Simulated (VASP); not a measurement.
# LaScF2 (P6/mmm) in VASP: relaxation of cell and atoms with PBE

Aim: the relaxation of cell and atoms of LaScF2 with PBE.

All numbers are computed with VASP 6.6.1; they aren't measurements. Logs are shortened: lines on timing, memory, paths and dates and some standing lists are left out, and cuts for length are marked.

## 1. The cell of the first run

Symmetry: P6/mmm, No. 191, hexagonal system. Conventional cell: a = 3.710 Å, b = 3.710 Å, c = 8.703 Å, α = 90.00°, β = 90.00°, γ = 120.00°. Within 3.1 Å of La (site symmetry 6/mmm) lie 2 F at 2.35 Å. Within 2.6 Å of Sc (site symmetry 6/mmm) lie 2 F at 2.00 Å. Within 2.6 Å of F (site symmetry 6mm) lie 1 Sc at 2.00 Å and 1 La at 2.35 Å.

The cell was generated, and may not be a known phase.

## 2. Relaxation of cell and atoms, PBE

Input file INCAR:

```
SYSTEM = LaScF2
ALGO = Normal ; EDIFF = 1E-6
EDIFFG = -0.01 ; ENCUT = 600
GGA = PE ; IBRION = 2
ISIF = 3 ; ISMEAR = 0
LASPH = .TRUE. ; LCHARG = .FALSE.
LREAL = .FALSE. ; LWAVE = .FALSE.
NELM = 100 ; NSW = 100
PREC = Accurate ; SIGMA = 0.1
```

Input file KPOINTS:

```
k-points
0
G
  12 12 6
  0 0 0
```

Input file POSCAR:

```
LaScF2
1.0
    3.7101415424      0.0000000000      0.0000000000
   -1.8550707712      3.2130768274      0.0000000000
    0.0000000000      0.0000000000      8.7033694387
La Sc F
1 1 2
Direct
    0.0000000000      0.0000000000      0.5000000000
    0.0000000000      0.0000000000      0.0000000000
    0.0000000000      0.0000000000      0.2297889134
    0.0000000000      0.0000000000      0.7702110866
```

Potentials or basis: VASP PAW PBE potentials, release 64 (La, Sc_sv, F).

Started as:

```
cat potpaw_PBE.64/La/POTCAR potpaw_PBE.64/Sc_sv/POTCAR potpaw_PBE.64/F/POTCAR > POTCAR
mpirun -np 1 vasp_std > vasp.out
```

OUTCAR:

```text
SYSTEM = LaScF2
   EDIFF = 1E-6
   EDIFFG = -0.01
   ENCUT = 600
   GGA = PE
   IBRION = 2
   ISIF = 3
   ISMEAR = 0
   LASPH = .TRUE.
   LREAL = .FALSE.
   NELM = 100
   NSW = 100
   PREC = Accurate

 ion  position               nearest neighbor table
   1  0.000  0.000  0.500-   3 2.35   4 2.35
   2  0.000  0.000  0.000-   3 2.00   4 2.00
   3  0.000  0.000  0.230-   2 2.00   1 2.35
   4  0.000  0.000  0.770-   2 2.00   1 2.35

  LATTYP: Found a hexagonal cell.
 ALAT       =     3.7101415424
 C/A-ratio  =     2.3458321844

  Lattice vectors:

 A1 = (   3.7101415424,   0.0000000000,   0.0000000000)
 A2 = (  -1.8550707712,   3.2130768274,   0.0000000000)
 A3 = (   0.0000000000,   0.0000000000,   8.7033694387)

Analysis of symmetry for initial positions (statically):
=====================================================================
 Subroutine PRICEL returns:
 Original cell was already a primitive cell.

 Routine SETGRP: Setting up the symmetry group for a
 hexagonal supercell.

 Subroutine GETGRP returns: Found 24 space group operations
 (whereof 24 operations were pure point group operations)
 out of a pool of 24 trial point group operations.

The static configuration has the point symmetry D_6h.

Analysis of symmetry for dynamics (positions and initial velocities):
=====================================================================
 Subroutine PRICEL returns:
 Original cell was already a primitive cell.

 Routine SETGRP: Setting up the symmetry group for a
 hexagonal supercell.

 Subroutine GETGRP returns: Found 24 space group operations
 (whereof 24 operations were pure point group operations)
 out of a pool of 24 trial point group operations.

The dynamic configuration has the point symmetry D_6h.

 Subroutine INISYM returns: Found 24 space group operations
 (whereof 24 operations are pure point group operations),
 and found     1 'primitive' translations

----------------------------------------------------------------------------------------

                                     Primitive cell

  volume of cell :     103.7526

  direct lattice vectors                    reciprocal lattice vectors
     3.710141542  0.000000000  0.000000000     0.269531496  0.155614082  0.000000000
    -1.855070771  3.213076827  0.000000000     0.000000000  0.311228163  0.000000000
     0.000000000  0.000000000  8.703369439     0.000000000  0.000000000  0.114898030

  length of vectors
     3.710141542  3.710141542  8.703369439     0.311228163  0.311228163  0.114898030

  position of ions in fractional coordinates (direct lattice)
     0.000000000  0.000000000  0.500000000
     0.000000000  0.000000000  0.000000000
     0.000000000  0.000000000  0.229788913
     0.000000000  0.000000000  0.770211087

  ion indices of the primitive-cell ions
   primitive index   ion index
                 1           1
                 2           2
                 3           3
                 4           4

----------------------------------------------------------------------------------------

 KPOINTS: k-points

Automatic generation of k-mesh.
 Grid dimensions read from file:
 generate k-points for:   12   12    6

 Generating k-lattice:

  Cartesian coordinates                     Fractional coordinates (reciprocal lattice)
     0.022460958  0.012967840  0.000000000     0.083333333  0.000000000  0.000000000
     0.000000000  0.025935680  0.000000000     0.000000000  0.083333333  0.000000000
     0.000000000  0.000000000  0.019149672     0.000000000  0.000000000  0.166666667

  Length of vectors
     0.025935680  0.025935680  0.019149672

  Shift w.r.t. Gamma in fractional coordinates (k-lattice)
     0.000000000  0.000000000  0.000000000

 Subroutine IBZKPT returns following result:
 ===========================================

 Found     76 irreducible k-points:

 Following reciprocal coordinates:
            Coordinates               Weight
  0.000000  0.000000  0.000000      1.000000
  0.083333  0.000000  0.000000      6.000000
  0.166667  0.000000  0.000000      6.000000
  0.250000  0.000000  0.000000      6.000000
  0.333333  0.000000  0.000000      6.000000
  0.416667  0.000000  0.000000      6.000000
[... 16 lines left out ...]
  0.250000  0.000000  0.166667     12.000000
  0.333333  0.000000  0.166667     12.000000
 [... further k-points ...]
   k-points           NKPTS =     76   k-points in BZ     NKDIM =     76   number of bands    NBANDS=     22
   number of dos      NEDOS =    301   number of ions     NIONS =      4
   total plane-waves  NPLWV =  63000
   dimension x,y,z NGX =    30 NGY =   30 NGZ =   70
   dimension x,y,z NGXF=    60 NGYF=   60 NGZF=  140
   ions per type =               1   1   2
   NGX,Y,Z   is equivalent  to a cutoff of  13.44, 13.44, 13.37 a.u.
   NGXF,Y,Z  is equivalent  to a cutoff of  26.89, 26.89, 26.74 a.u.
 SYSTEM =  LaScF2
   PREC   = accura    normal or accurate (medium, high low for compatibility)
   ISTART =      0    job   : 0-new  1-cont  2-samecut
   ICHARG =      2    charge: 1-file 2-atom 10-const
   ISPIN  =      1    spin polarized calculation?
   LNONCOLLINEAR =      F non collinear calculations
   LSORBIT =      F    spin-orbit coupling
   LASPH  =      T    aspherical Exc in radial PAW
   ENCUT  =  600.0 eV  44.10 Ry    6.64 a.u.   7.41  7.41 17.38*2*pi/ulx,y,z
   NELM   =    100;   NELMIN=  2; NELMDL= -5     # of ELM steps
   EDIFF  = 0.1E-05   stopping-criterion for ELM
   LREAL  =      F    real-space projection
   EDIFFG = -.1E-01   stopping-criterion for IOM
   NSW    =    100    number of steps for IOM
   IBRION =      2    ionic relax: 0-MD 1-quasi-New 2-CG
   NFREE  =      1    steps in history (QN), initial steepest desc. (CG)
   ISIF   =      3    stress and relaxation
   ISYM   =      2    0-nonsym 1-usesym 2-fastsym
   POTIM  = 0.5000    time-step for ionic-motion
   TEBEG  =    0.0;   TEEND  =   0.0 temperature during run
   PSTRESS=    0.0 pullay stress
   NELECT =      36.0000    total number of electrons
   NUPDOWN=      -1.0000    fix difference up-down
   EMIN   =  10.00;   EMAX   =-10.00  energy-range for DOS
   EFERMI =   0.00;   METHOD = LEGACY
   ISMEAR =     0;   SIGMA  =   0.10  broadening in eV -4-tet -1-fermi 0-gaus
   EFERMI_NEDOS =   21; number of points for ismear=-14 and -15
   IALGO  =     38    algorithm
   IMIX   =      4    mixing-type and parameters
     AMIX     =   0.40;   BMIX     =  1.00
     AMIX_MAG =   1.60;   BMIX_MAG =  1.00
  volume/ion in A,a.u.               =      25.94       175.04
  Fermi-wavevector in a.u.,A,eV,Ry     =   1.150384  2.173910 18.005709  1.323382
  Thomas-Fermi vector in A             =   2.287048
   LORBIT       =      0    0 simple, 1 ext, 2 COOP (PROOUT), +10 PAW based schemes
   GGA     = PE    functional components
   LHFCALC =     F    Hartree Fock is set to
   AEXX    =    0.0000 exact exchange contribution
   IVDW    =     0    specifies the selected vdW correction
   LEPSILON=     F    determine dielectric tensor
   LRPA    =     F    only Hartree local field effects (RPA)
 conjugate gradient relaxation of ions
 non-spin polarized calculation
 Gauss-broadening in eV      SIGMA  =   0.10
  energy-cutoff  :      600.00
  volume of cell :      103.75
 maximum number of plane-waves:      3514
 NGX is ok and might be reduce to    30

--------------------------------------- Ionic step        1  -------------------------------------------

 number of electron      36.0000008 magnetization

 Free energy of the ion-electron system (eV)
  ---------------------------------------------------
  ext. energy  EPLUGINS =         0.00000000
  ---------------------------------------------------
  free energy    TOTEN  =       -23.86508414 eV

  energy without entropy =      -23.85357738  energy(sigma->0) =      -23.85933076

------------------------ aborting loop because EDIFF is reached ----------------------------------------

  FORCE on cell =-STRESS in cart. coord.  units (eV):
  Direction    XX          YY          ZZ          XY          YZ          ZX
  --------------------------------------------------------------------------------------
  -------------------------------------------------------------------------------------
  Total       -0.2654650     -0.2654650      0.0976451      0.0000000      0.0000000      0.0000000
  in kB       -4.0993864     -4.0993864      1.5078637      0.0000000      0.0000000      0.0000000
  external PRESSURE =      -2.2303031 kB  Pullay stress =       0.0000000 kB
[... 213 lines left out ...]
  energy  without entropy=      -23.8607028609  energy(sigma->0) =      -23.86672056

--------------------------------------- Ionic step        7  -------------------------------------------

 number of electron      36.0000009 magnetization

 Free energy of the ion-electron system (eV)
  ---------------------------------------------------
  ext. energy  EPLUGINS =         0.00000000
  ---------------------------------------------------
  free energy    TOTEN  =       -23.87279972 eV

  energy without entropy =      -23.86074841  energy(sigma->0) =      -23.86677406

 E-fermi :   4.1859     XC(G=0):  -8.4076

 val. band max:        4.1804719164   @ k =   0.2500   0.2500   0.5000
 cond. band min:       4.1996153482   @ k =   0.2500   0.2500   0.3333
 fundamental gap:      0.0191434319
 Fermi energy:         4.1858557102

 k-point     1 :       0.0000    0.0000    0.0000
  band No.  band energies     occupation
      1     -46.6074      2.00000
      2     -29.2982      2.00000
      3     -25.6444      2.00000
      4     -25.1301      2.00000
      5     -25.1301      2.00000
      6     -21.3106      2.00000
[... 574 lines left out ...]
      6     -21.3528      2.00000
[... 14 lines left out ...]
     21       5.1688      0.00000
     22       5.3857      0.00000

 [... further k-points ...]

------------------------ aborting loop because EDIFF is reached ----------------------------------------

  FORCE on cell =-STRESS in cart. coord.  units (eV):
  Direction    XX          YY          ZZ          XY          YZ          ZX
  --------------------------------------------------------------------------------------
  -------------------------------------------------------------------------------------
  Total       -0.0034424     -0.0034424      0.0085219      0.0000000     -0.0000000     -0.0000000
  in kB       -0.0540835     -0.0540835      0.1338860      0.0000000     -0.0000000     -0.0000000
  external PRESSURE =       0.0085730 kB  Pullay stress =       0.0000000 kB
[... 19 lines left out ...]
  FREE ENERGIE OF THE ION-ELECTRON SYSTEM (eV)
  ---------------------------------------------------
  free  energy   TOTEN  =       -23.8727997231 eV

  energy  without entropy=      -23.8607484066  energy(sigma->0) =      -23.86677406

 reached required accuracy - stopping structural energy minimisation
```

It took 11 min on 1 thread of Intel Xeon 6975P-C (Granite Rapids), shared host; peak memory 0.44 GiB.

What came out:

```
Free energy                           : -23.8728 eV
Relaxed volume                        : 25.49 Å³/atom
Relaxed cell                          : a = 3.679 Å, b = 3.679 Å, c = 8.698 Å, α = 90.00°, β = 90.00°, γ = 120.00°
Space group after relaxing (to 0.1 Å) : P6/mmm (No. 191)
Energy gained by relaxing             : 1.9 meV/atom
Ionic steps                           : 7
Pressure after relaxing               : 0.0 GPa
Band gap on the k mesh                : zero (bands 18 and 19 overlap by 0.34 eV)
```

Step by step:
```tsv
step	energy change (eV)	largest force (eV/Å)	pressure (GPa)	volume (Å³)
1	0.0000	0.2797	-0.22	103.75
2	-0.0060	0.0735	-0.35	103.21
3	-0.0067	0.0131	-0.39	102.97
4	-0.0065	0.0425	0.32	101.77
5	-0.0075	0.0260	-0.06	102.40
6	-0.0077	0.0119	-0.02	102.17
7	-0.0077	0.0003	0.00	101.98
```

Final structure:
```yaml
crystal:
  lattice:
    - [3.67933, 0.00000, 0.00000]
    - [-1.83967, 3.18639, 0.00000]
    - [0.00000, 0.00000, 8.69845]
  atoms:
    - { symbol: La, position: [0.00000, 0.00000, 0.50000] }
    - { symbol: Sc, position: [0.00000, 0.00000, 0.00000] }
    - { symbol: F, position: [0.00000, 0.00000, 0.23205] }
    - { symbol: F, position: [0.00000, 0.00000, 0.76795] }
```

Levels at points of the mesh, in eV from the Fermi level:
```
           k point  band 14  band 15  band 16  band 17  band 18  band 19  band 20  band 21  band 22
(0.00, 0.00, 0.00)    -6.55    -6.41    -6.41    -2.96    -2.26     0.77     0.77     0.94     0.95
(0.50, 0.00, 0.00)    -6.75    -6.51    -6.50    -1.58    -0.79     0.25     1.15     1.18     1.20
(0.00, 0.00, 0.50)    -6.55    -6.50    -6.50    -2.85    -2.41     0.77     0.77     0.95     1.10
(0.50, 0.00, 0.50)    -7.09    -6.66    -6.61    -1.57    -0.82     0.43     0.95     1.19     1.25
```

Caveat: spin-orbit coupling is left out, which moves the levels of the heavy elements.
